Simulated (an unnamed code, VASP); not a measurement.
**One calculation of Al3Cu, two programs**

```xyz
4
Lattice="4.0359 0.0000 0.0000 0.0000 4.0359 0.0000 0.0000 0.0000 3.7982" Properties=species:S:1:pos:R:3 pbc="T T T"
Al    0.0000    2.0180    1.8991
Al    2.0180    0.0000    1.8991
Al    2.0180    2.0180    0.0000
Cu    0.0000    0.0000    0.0000
```

Alike in both runs: task single point; functional LDA; k mesh 12 × 12 × 12; occupations gaussian, width 0.15 eV; no spin polarisation.

|  | VASP | unnamed code |
| --- | --- | --- |
| version | VASP 6.6.1 | unnamed code |
| potentials or method | VASP PAW LDA potentials, release 64 (Al, Cu), cutoff 520 eV | scalar-relativistic, plane waves, PAW |
| valence electrons in the cell | 20 | 28 |

```csv
,VASP,unnamed code,unnamed code less VASP
gap on the k mesh at the Fermi level (eV),none,none,-
pressure (GPa),-6.4,-6.7,-0.35
"traceless stress, the component that is largest in VASP (GPa)",3.88,3.86,-0.029
```

LDA's correlation is that of Perdew and Zunger in VASP and of Perdew and Wang (1992) in the unnamed code. A gap of «none» marks a metal or a gap that the smearing closes. VASP's potentials hold 20 valence electrons a cell and the unnamed code's 28, so a difference there can come from the potentials and not from the codes.

How long it took:

|  | VASP | unnamed code |
| --- | --- | --- |
| wall time | not given | 19 s |
| run on | 1 core | 2 threads |
| processor | Intel Xeon Platinum 8259CL (Skylake/Cascade Lake) | Arm Neoverse N1 |
| launch command | `mpirun -np 1 vasp_std > vasp.out` | `dft run input.yaml --threads 2 --pin off --max-ram 4096MiB --backend cpu --events-out ev --progress --plain --runs-dir out` |

Each run was timed once on a shared host, so it is rough. A run may also have computed things that aren't shown. The unnamed code was a development build.
